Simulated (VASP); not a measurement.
# MgO (Fm-3m) in VASP: notebook

The runs below take MgO through single point, with PBE.

All numbers are computed with VASP 6.6.1; they aren't measurements. Logs are shortened: lines on timing, memory, paths and dates and some standing lists are left out, and cuts for length are marked.

**1. The cell of the first run**

Symmetry: Fm-3m, No. 225, cubic system. Conventional cell: a = 4.356 Å, b = 4.356 Å, c = 4.356 Å, α = 90.00°, β = 90.00°, γ = 90.00°. Mg (site symmetry m-3m) has 6 O at 2.18 Å within 2.9 Å. Within 2.9 Å of O (site symmetry m-3m) lie 6 Mg at 2.18 Å.

**2. Single point, PBE**

The input, INCAR:

```
SYSTEM = MgO
PREC = Accurate
ENCUT = 840
EDIFF = 1E-6
ISMEAR = -1
SIGMA = 5E-4
LREAL = .FALSE.
LASPH = .TRUE.
NELM = 120
ALGO = Normal
ISIF = 2
LWAVE = .FALSE.
LCHARG = .TRUE.
GGA = PE
LELF = .TRUE.
LVHAR = .TRUE.
NBANDS = 15
GGA_COMPAT = .FALSE.
```

The input, KPOINTS:

```
regular mesh
0
G
  8 8 8
  0 0 0
```

The input, POSCAR:

```
MgO
1.0
    0.0000000000      2.1782000000      2.1782000000
    2.1782000000      0.0000000000      2.1782000000
    2.1782000000      2.1782000000      0.0000000000
Mg O
1 1
Direct
    0.0000000000      0.0000000000      0.0000000000
    0.5000000000      0.5000000000      0.5000000000
```

Potentials or basis: VASP PAW PBE potentials, release 64 (Mg_sv, O).

Run with:

```console
$ cat potpaw_PBE.64/Mg_sv/POTCAR potpaw_PBE.64/O/POTCAR > POTCAR
$ mpirun -np 1 vasp_std > vasp.out
```

OUTCAR:

```text
SYSTEM = MgO
   PREC = Accurate
   ENCUT = 840
   EDIFF = 1E-6
   ISMEAR = -1
   LREAL = .FALSE.
   LASPH = .TRUE.
   NELM = 120
   ISIF = 2
   GGA = PE

 ion  position               nearest neighbor table
   1  0.000  0.000  0.000-
   2  0.500  0.500  0.500-

  LATTYP: Found a face centered cubic cell.
 ALAT       =     4.3564000000

  Lattice vectors:

 A1 = (   0.0000000000,   2.1782000000,   2.1782000000)
 A2 = (   2.1782000000,   0.0000000000,   2.1782000000)
 A3 = (   2.1782000000,   2.1782000000,   0.0000000000)

Analysis of symmetry for initial positions (statically):
=====================================================================
 Subroutine PRICEL returns:
 Original cell was already a primitive cell.

 Routine SETGRP: Setting up the symmetry group for a
 face centered cubic supercell.

 Subroutine GETGRP returns: Found 48 space group operations
 (whereof 48 operations were pure point group operations)
 out of a pool of 48 trial point group operations.

The static configuration has the point symmetry O_h .

Analysis of symmetry for dynamics (positions and initial velocities):
=====================================================================
 Subroutine PRICEL returns:
 Original cell was already a primitive cell.

 Routine SETGRP: Setting up the symmetry group for a
 face centered cubic supercell.

 Subroutine GETGRP returns: Found 48 space group operations
 (whereof 48 operations were pure point group operations)
 out of a pool of 48 trial point group operations.

The dynamic configuration has the point symmetry O_h .

 Subroutine INISYM returns: Found 48 space group operations
 (whereof 48 operations are pure point group operations),
 and found     1 'primitive' translations

----------------------------------------------------------------------------------------

                                     Primitive cell

  volume of cell :      20.6692

  direct lattice vectors                    reciprocal lattice vectors
     0.000000000  2.178200000  2.178200000    -0.229547333  0.229547333  0.229547333
     2.178200000  0.000000000  2.178200000     0.229547333 -0.229547333  0.229547333
     2.178200000  2.178200000  0.000000000     0.229547333  0.229547333 -0.229547333

  length of vectors
     3.080439982  3.080439982  3.080439982     0.397587643  0.397587643  0.397587643

  position of ions in fractional coordinates (direct lattice)
     0.000000000  0.000000000  0.000000000
     0.500000000  0.500000000  0.500000000

  ion indices of the primitive-cell ions
   primitive index   ion index
                 1           1
                 2           2

----------------------------------------------------------------------------------------

 KPOINTS: regular mesh

Automatic generation of k-mesh.
 Grid dimensions read from file:
 generate k-points for:    8    8    8

 Generating k-lattice:

  Cartesian coordinates                     Fractional coordinates (reciprocal lattice)
    -0.028693417  0.028693417  0.028693417     0.125000000  0.000000000  0.000000000
     0.028693417 -0.028693417  0.028693417     0.000000000  0.125000000  0.000000000
     0.028693417  0.028693417 -0.028693417     0.000000000  0.000000000  0.125000000

  Length of vectors
     0.049698455  0.049698455  0.049698455

  Shift w.r.t. Gamma in fractional coordinates (k-lattice)
     0.000000000  0.000000000  0.000000000

 Subroutine IBZKPT returns following result:
 ===========================================

 Found     29 irreducible k-points:

 Following reciprocal coordinates:
            Coordinates               Weight
  0.000000  0.000000  0.000000      1.000000
  0.125000  0.000000  0.000000      8.000000
  0.250000  0.000000  0.000000      8.000000
  0.375000  0.000000  0.000000      8.000000
  0.500000  0.000000  0.000000      4.000000
  0.125000  0.125000  0.000000      6.000000
[... 16 lines left out ...]
  0.500000  0.250000  0.125000     48.000000
 -0.375000  0.250000  0.125000     24.000000
 [... further k-points ...]
   k-points           NKPTS =     29   k-points in BZ     NKDIM =     29   number of bands    NBANDS=     15
   number of dos      NEDOS =    301   number of ions     NIONS =      2
   total plane-waves  NPLWV =  27000
   dimension x,y,z NGX =    30 NGY =   30 NGZ =   30
   dimension x,y,z NGXF=    60 NGYF=   60 NGZF=   60
   ions per type =               1   1
   NGX,Y,Z   is equivalent  to a cutoff of  16.19, 16.19, 16.19 a.u.
   NGXF,Y,Z  is equivalent  to a cutoff of  32.38, 32.38, 32.38 a.u.
 SYSTEM =  MgO
   PREC   = accura    normal or accurate (medium, high low for compatibility)
   ISTART =      0    job   : 0-new  1-cont  2-samecut
   ICHARG =      2    charge: 1-file 2-atom 10-const
   ISPIN  =      1    spin polarized calculation?
   LNONCOLLINEAR =      F non collinear calculations
   LSORBIT =      F    spin-orbit coupling
   LASPH  =      T    aspherical Exc in radial PAW
   ENCUT  =  840.0 eV  61.74 Ry    7.86 a.u.   7.28  7.28  7.28*2*pi/ulx,y,z
   NELM   =    120;   NELMIN=  2; NELMDL= -5     # of ELM steps
   EDIFF  = 0.1E-05   stopping-criterion for ELM
   LREAL  =      F    real-space projection
   EDIFFG = 0.1E-04   stopping-criterion for IOM
   NSW    =      0    number of steps for IOM
   IBRION =     -1    ionic relax: 0-MD 1-quasi-New 2-CG
   NFREE  =      0    steps in history (QN), initial steepest desc. (CG)
   ISIF   =      2    stress and relaxation
   ISYM   =      2    0-nonsym 1-usesym 2-fastsym
   POTIM  = 0.5000    time-step for ionic-motion
   TEBEG  =    0.0;   TEEND  =   0.0 temperature during run
   PSTRESS=    0.0 pullay stress
   NELECT =      16.0000    total number of electrons
   NUPDOWN=      -1.0000    fix difference up-down
   EMIN   =  10.00;   EMAX   =-10.00  energy-range for DOS
   EFERMI =   0.00;   METHOD = LEGACY
   ISMEAR =    -1;   SIGMA  =   0.00  broadening in eV -4-tet -1-fermi 0-gaus
   EFERMI_NEDOS =   21; number of points for ismear=-14 and -15
   IALGO  =     38    algorithm
   IMIX   =      4    mixing-type and parameters
     AMIX     =   0.40;   BMIX     =  1.00
     AMIX_MAG =   1.60;   BMIX_MAG =  1.00
  volume/ion in A,a.u.               =      10.33        69.74
  Fermi-wavevector in a.u.,A,eV,Ry     =   1.503166  2.840573 30.742491  2.259509
  Thomas-Fermi vector in A             =   2.614312
   LORBIT       =      0    0 simple, 1 ext, 2 COOP (PROOUT), +10 PAW based schemes
   GGA     = PE    functional components
   LHFCALC =     F    Hartree Fock is set to
   AEXX    =    0.0000 exact exchange contribution
   IVDW    =     0    specifies the selected vdW correction
   LEPSILON=     F    determine dielectric tensor
   LRPA    =     F    only Hartree local field effects (RPA)
 non-spin polarized calculation
  energy-cutoff  :      840.00
  volume of cell :       20.67
 maximum number of plane-waves:      1158
 NGX is ok and might be reduce to    30

 number of electron      16.0000008 magnetization

 Free energy of the ion-electron system (eV)
  ---------------------------------------------------
  ext. energy  EPLUGINS =         0.00000000
  ---------------------------------------------------
  free energy    TOTEN  =       -11.84558238 eV

  energy without entropy =      -11.84558238  energy(sigma->0) =      -11.84558238

 E-fermi :   2.3348     XC(G=0): -10.8933

 val. band max:        2.2278423415   @ k =   0.0000   0.0000   0.0000
 cond. band min:       6.0474264639   @ k =   0.0000   0.0000   0.0000
 fundamental gap:      3.8195841224
 Fermi energy:         2.3347953287

 k-point     1 :       0.0000    0.0000    0.0000
  band No.  band energies     occupation
      1     -70.4073      2.00000
      2     -37.1423      2.00000
      3     -37.1423      2.00000
      4     -37.1423      2.00000
      5     -14.5384      2.00000
      6       2.2278      2.00000
      7       2.2278      2.00000
      8       2.2278      2.00000
      9       6.0474      0.00000
     10      17.4559      0.00000
     11      17.4559      0.00000
     12      17.4559      0.00000
     13      21.1109      0.00000
     14      22.7798      0.00000
     15      22.7798      0.00000

 k-point     2 :       0.1250    0.0000    0.0000
  band No.  band energies     occupation
      1     -70.4067      2.00000
      2     -37.1508      2.00000
      3     -37.1433      2.00000
      4     -37.1433      2.00000
      5     -14.3997      2.00000
      6       1.3093      2.00000
      7       2.1413      2.00000
      8       2.1413      2.00000
      9       6.9719      0.00000
     10      15.8071      0.00000
     11      17.7546      0.00000
     12      17.7546      0.00000
     13      21.6542      0.00000
     14      21.6542      0.00000
     15      22.9141      0.00000

 k-point     3 :       0.2500    0.0000    0.0000
  band No.  band energies     occupation
      1     -70.4048      2.00000
      2     -37.1708      2.00000
      3     -37.1455      2.00000
      4     -37.1455      2.00000
      5     -14.0432      2.00000
      6      -0.2434      2.00000
      7       1.9413      2.00000
      8       1.9413      2.00000
      9       8.4450      0.00000
     10      14.1671      0.00000
     11      18.0546      0.00000
     12      18.0546      0.00000
     13      21.2918      0.00000
     14      21.2918      0.00000
     15      22.6569      0.00000
[... 343 lines left out ...]
 k-point    23 :       0.5000    0.2500    0.1250
  band No.  band energies     occupation
      1     -70.4019      2.00000
      2     -37.1856      2.00000
      3     -37.1611      2.00000
      4     -37.1516      2.00000
      5     -13.4890      2.00000
      6      -1.1428      2.00000
      7       0.7004      2.00000
      8       1.4756      2.00000
      9      10.8852      0.00000
     10      13.1872      0.00000
     11      15.1035      0.00000
     12      18.1914      0.00000
     13      20.8322      0.00000
     14      23.3559      0.00000
     15      26.6676      0.00000

 k-point    24 :      -0.3750    0.2500    0.1250
  band No.  band energies     occupation
      1     -70.4014      2.00000
      2     -37.1903      2.00000
      3     -37.1626      2.00000
      4     -37.1534      2.00000
      5     -13.3554      2.00000
      6      -1.3860      2.00000
      7       0.5142      2.00000
      8       1.3683      2.00000
      9      11.2061      0.00000
     10      13.4423      0.00000
     11      14.7429      0.00000
     12      17.9459      0.00000
     13      21.5981      0.00000
     14      22.9943      0.00000
     15      26.8404      0.00000

 [... further k-points ...]

------------------------ aborting loop because EDIFF is reached ----------------------------------------

  FORCE on cell =-STRESS in cart. coord.  units (eV):
  Direction    XX          YY          ZZ          XY          YZ          ZX
  --------------------------------------------------------------------------------------
  -------------------------------------------------------------------------------------
  Total       -1.1949201     -1.1949201     -1.1949201      0.0000000     -0.0000000      0.0000000
  in kB      -92.6245682    -92.6245682    -92.6245682      0.0000000     -0.0000000      0.0000000
  external PRESSURE =     -92.6245682 kB  Pullay stress =       0.0000000 kB

 VOLUME and BASIS-vectors are now :
 -----------------------------------------------------------------------------
  energy-cutoff  :      840.00
  volume of cell :       20.67
      direct lattice vectors                 reciprocal lattice vectors
     0.000000000  2.178200000  2.178200000    -0.229547333  0.229547333  0.229547333
     2.178200000  0.000000000  2.178200000     0.229547333 -0.229547333  0.229547333
     2.178200000  2.178200000  0.000000000     0.229547333  0.229547333 -0.229547333

 POSITION                                       TOTAL-FORCE (eV/Angst)
 -----------------------------------------------------------------------------------
      0.00000      0.00000      0.00000        -0.000000      0.000000      0.000000
      2.17820      2.17820      2.17820         0.000000     -0.000000     -0.000000
 -----------------------------------------------------------------------------------
    total drift:                                0.000000      0.000000      0.000000

  FREE ENERGIE OF THE ION-ELECTRON SYSTEM (eV)
  ---------------------------------------------------
  free  energy   TOTEN  =       -11.8455823775 eV

  energy  without entropy=      -11.8455823775  energy(sigma->0) =      -11.84558238
```

It took 16 s on 1 thread of AMD EPYC 7R13 (Zen 3), shared host; peak memory 0.14 GiB.

Results:

- Free energy: -11.8456 eV
- Pressure: -9.3 GPa
- Band gap on the k mesh: 3.82 eV

Levels at points of the mesh, in eV from the valence-band top:
```csv
k point,band 5,band 6,band 7,band 8,band 9,band 10,band 11,band 12
"(0.00, 0.00, 0.00)",-16.77,0.00,0.00,0.00,3.82,15.23,15.23,15.23
"(0.50, 0.00, 0.00)",-15.70,-4.19,-0.55,-0.55,7.29,11.49,15.32,15.32
"(0.50, 0.50, 0.00)",-15.51,-3.66,-1.21,-1.21,8.95,8.98,12.07,17.51
```

Caveat: the cell stands under tension. Expect the measured gap to be larger: semilocal functionals such as PBE lack the derivative discontinuity.

**3. Single point, PBE**

The input, INCAR:

```
PREC = Accurate
ENCUT = 840
EDIFF = 1E-6
ISMEAR = 0
SIGMA = 0.01
LREAL = F
LASPH = T
NELM = 120
ALGO = Normal
ISIF = 2
LWAVE = F
LCHARG = T
GGA = PE
LELF = T
LVHAR = T
NBANDS = 15
GGA_COMPAT = F
```

The input, KPOINTS:

```
Automatic mesh
0
Gamma
  8 8 8
```

POSCAR is that of step 2.

Potentials or basis: VASP PAW PBE potentials, release 64 (Mg_sv, O).

Run with:

```console
$ cat potpaw_PBE.64/Mg_sv/POTCAR potpaw_PBE.64/O/POTCAR > POTCAR
$ mpirun -np 1 vasp_std > vasp.out
```

It took 21 s on 1 thread of Intel Xeon Platinum 8375C at 2.90GHz (Ice Lake), shared host; peak memory 0.16 GiB.

It converged, with:

```yaml
Free_energy: -11.8456 eV
Pressure: -9.3 GPa
Band_gap_on_the_k_mesh: 3.82 eV
```

Levels at points of the mesh, in eV from the valence-band top:
```tsv
k point	band 4	band 5	band 6	band 7	band 8	band 9	band 10	band 11	band 12	band 13
(0.00, 0.00, 0.00)	-39.37	-16.77	0.00	0.00	0.00	3.82	15.23	15.23	15.23	18.88
(0.50, 0.00, 0.00)	-39.38	-15.70	-4.19	-0.55	-0.55	7.29	11.49	15.32	15.32	19.48
(0.50, 0.50, 0.00)	-39.39	-15.51	-3.66	-1.21	-1.21	8.95	8.98	12.07	17.51	17.51
```

Caveat: the cell stands under tension. As with any semilocal functional, this PBE gap is likely too small.
